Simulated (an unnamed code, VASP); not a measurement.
# Al2InN3 in VASP and in the unnamed code

The input POSCAR:

```
Al2InN3
1.0
   -1.6057789092      4.8576597962      2.2896240931
    1.6057789092     -4.8576597962      2.2896240931
    1.6057789092      4.8576597962     -2.2896240931
Al N In
2 3 1
Direct
    0.6716143814      1.0012197469      0.6703946345
    0.3308251124      0.0012197469      0.3296053655
    0.4573393943      0.2741785399      0.1831608544
    0.0910176855      0.2741785399      0.8168391456
    0.6960563204      0.1960563204      0.5000000000
    0.0031471060      0.0031471060      0.0000000000
```

Contents of INCAR.step1:

```
  ALGO = Normal
  EDIFF = 1E-4
  ENCUT = 520
  GGA = PE
  ISMEAR = 0
  LASPH = True
  LCHARG = False
  LREAL = False
  LWAVE = True
  NBANDS = 26
  NELM = 80
  PREC = Accurate
  SIGMA = 0.01
```

The input INCAR.step2:

```
  ALGO = Normal
  EDIFF = 1E-6
  ENCUT = 520
  ISIF = 2
  ISMEAR = 0
  ISTART = 1
  LASPH = True
  LCHARG = False
  LMIXTAU = True
  LREAL = False
  LWAVE = False
  METAGGA = R2SCAN
  NBANDS = 26
  NELM = 80
  PREC = Accurate
  SIGMA = 0.01
```

Contents of KPOINTS:

```
k-points
0
Gamma
  10 10 10
```

Input for the unnamed code:

```yaml
crystal:
  lattice:
    - [-1.6057789092, 4.8576597962, 2.2896240931]
    - [1.6057789092, -4.8576597962, 2.2896240931]
    - [1.6057789092, 4.8576597962, -2.2896240931]
  atoms:
    - { symbol: Al, position: [0.6716143814, 1.0012197469, 0.6703946345] }
    - { symbol: "N", position: [0.4573393943, 0.2741785399, 0.1831608544] }
    - { symbol: Al, position: [0.3308251124, 0.0012197469, 0.3296053655] }
    - { symbol: "N", position: [0.0910176855, 0.2741785399, 0.8168391456] }
    - { symbol: In, position: [0.003147106, 0.003147106, 0.0] }
    - { symbol: "N", position: [0.6960563204, 0.1960563204, 0.5] }
kpoints:
  mp_grid: { grid: [10, 10, 10] }
  band_path:
    path:
      - [0.0, 0.0, 0.0]
      - [0.5, -0.5, 0.5]
      - [0.2773185293, -0.2773185293, 0.7226814707]
      - [-0.2773185293, 0.2773185293, 0.2773185293]
      - [0.3055410633, 0.3055410633, -0.3055410633]
      - [0.6944589367, -0.3055410633, 0.3055410633]
      - [0.0, 0.5, 0.0]
      - [0.25, 0.25, 0.25]
      - [0.5, 0.0, 0.0]
    npoints: 1
hamiltonian:
  xc: r2scan
scf:
  occupations: { method: fixed }
  n_extra_bands: 5
output:
  forces: true
  stress: true
  eigenvalues: true
```

Alike in both runs: task single point; functional r2SCAN; k mesh 10 × 10 × 10; no spin polarisation.

|  | VASP | unnamed code |
| --- | --- | --- |
| version | VASP 6.6.1 | unnamed code |
| potentials or method | VASP PAW PBE potentials, release 64 (Al, N, In_d) | plane waves, PAW |
| plane-wave cutoff (eV) | 520 | 500 |
| occupations | gaussian, width 0.01 eV | fixed |
| valence electrons in the cell | 34 | 34 |

VASP gave:

- gap on the k mesh at the Fermi level (eV): 2.21
- pressure (GPa): 0.0
- rms of the force components (eV/Å): 0.019

Q: Which values does the unnamed code return?

A: gap on the k mesh at the Fermi level (eV): 2.19; pressure (GPa): 0.0; rms of the force components (eV/Å): 0.001.

VASP's potentials were made for PBE, not for r2SCAN.

Cost of the runs:

- unnamed code: 36 s of wall time on 2 threads of an Arm Neoverse V1, started by `dft run input.yaml --threads 2 --pin off --max-ram 3686MiB --backend cpu --events-out ev --progress --plain --runs-dir out`.

Each time is that of a single run on a host shared with other jobs, which can slow it. A time includes anything else that the run computed. The unnamed code was a development build.
